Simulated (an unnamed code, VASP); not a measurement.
## LiSi3N2 in VASP and in the unnamed code

```
Li Si N
1.0
     6.40705   -2.48822    0.75977
     6.40705    2.48822    0.75977
    -0.34111    0.00000    2.69494
Li Si N
1 3 2
Cartesian
  0.0000 0.0000 0.0000
  3.3017 0.0000 1.7427
  6.4071 0.0000 0.7598
  9.1713 0.0000 2.4717
  5.0573 0.0000 1.9574
  7.4157 0.0000 2.2571
```

Change from the starting cell: species swapped into the Li2HfO3 type (C2/m, No. 12).

Alike in both runs: functional PBE; k mesh 4 × 4 × 6; occupations gaussian, width 0.1 eV; no spin polarisation.

The unnamed code relaxed the structure, and its values are those at the end. VASP's run is a single point on that final structure, the one shown.

```csv
,VASP,unnamed code
version,VASP 6.6.1,unnamed code
potentials or method,"VASP PAW PBE potentials, release 64 (Li_sv, Si, N)","scalar-relativistic, plane waves, PAW"
plane-wave cutoff (eV),520,420
valence electrons in the cell,25,25
```

|  | VASP | unnamed code | unnamed code less VASP |
| --- | --- | --- | --- |
| gap on the k mesh at the Fermi level (eV) | none | none | - |
| rms of the force components (eV/Å) | 0.003 | 0.003 | -0.0005 |

A gap of «none» marks a metal or a gap that the smearing closes.

The k mesh is coarse, so the values compare programs but aren't converged. Noted on VASP's run: the cutoff is under 1.25 times that of the potentials, so the pressure is a little rough.

Run times:

- unnamed code: 247 s of wall time on 1 thread of an AMD EPYC (Zen 3), started by `dft run input.yaml --threads 1 --pin off --max-ram 2560MiB --backend cpu --events-out ev --progress --plain --runs-dir out`.

Each time is that of a single run on a shared host, so it is rough. The unnamed code's time covers its whole relaxation, of 29 steps. The unnamed code was a development build.
